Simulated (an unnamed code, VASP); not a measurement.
PbSe: VASP beside the unnamed code

The input INCAR:

```
PREC = Accurate
ENCUT = 520
EDIFF = 1E-6
ISMEAR = -1
SIGMA = 0.02
LREAL = False
LASPH = True
NELM = 150
ALGO = Normal
ISIF = 2
LWAVE = False
LCHARG = True
MAGMOM = 0 0 0 0 0 0 0 0 0 0 0 0
LORBIT = 11
LSORBIT = True
GGA_COMPAT = False
LORBMOM = True
GGA = PE
LVHAR = True
NBANDS = 54
```

File KPOINTS:

```
Automatic mesh
0
Gamma
  6 6 4
```

Contents of POSCAR:

```
PbSe
1.0
    5.1741302563      0.0000000000      0.0000000000
   -2.5870651281      4.4809282444      0.0000000000
    0.0000000000      0.0000000000      6.2132838678
Pb Se
2 2
Direct
    0.3333333333      0.6666666667      0.2500000000
    0.6666666667      0.3333333333      0.7500000000
    0.6666666667      0.3333333333      0.2500000000
    0.3333333333      0.6666666667      0.7500000000
```

Input for the unnamed code:

```yaml
crystal:
  lattice:
    - [5.1741302563, 0.0, 0.0]
    - [-2.5870651281, 4.4809282444, 0.0]
    - [0.0, 0.0, 6.2132838678]
  atoms:
    - { symbol: Pb, position: [0.3333333333, 0.6666666667, 0.25] }
    - { symbol: Pb, position: [0.6666666667, 0.3333333333, 0.75] }
    - { symbol: Se, position: [0.6666666667, 0.3333333333, 0.25] }
    - { symbol: Se, position: [0.3333333333, 0.6666666667, 0.75] }
kpoints:
  mp_grid: { grid: [6, 6, 4] }
  band_path:
    path:
      - [0.0, 0.0, 0.0]
      - [0.5, 0.0, 0.0]
      - [0.3333333333, 0.3333333333, 0.0]
      - [0.0, 0.0, 0.5]
      - [0.5, 0.0, 0.5]
      - [0.3333333333, 0.3333333333, 0.5]
    npoints: 1
hamiltonian:
  xc: pbe
scf:
  occupations: { method: fermi_dirac, width: 0.02 }
  n_extra_bands: 10
magnetization:
  noncollinear: true
  spin_orbit: true
output:
  forces: true
  stress: true
  eigenvalues: true
```

Alike in both runs: task single point; functional PBE; k mesh 6 × 6 × 4; occupations fermi-dirac, width 0.02 eV; non-collinear spin, spin-orbit coupling.

|  | VASP | unnamed code |
| --- | --- | --- |
| version | VASP 6.6.1 | unnamed code |
| potentials or method | VASP PAW PBE potentials, release 64 (Pb_d, Se) | plane waves, PAW |
| plane-wave cutoff (eV) | 520 | 420 |
| valence electrons in the cell | 40 | 60 |

|  | VASP | unnamed code | unnamed code less VASP |
| --- | --- | --- | --- |
| pressure (GPa) | 0.7 | 0.7 | -0.04 |
| traceless stress, the component that is largest in VASP (GPa) | 0.16 | 0.20 | +0.031 |

VASP's potentials hold 40 valence electrons a cell and the unnamed code's 60, so a difference there can come from the potentials and not from the codes.
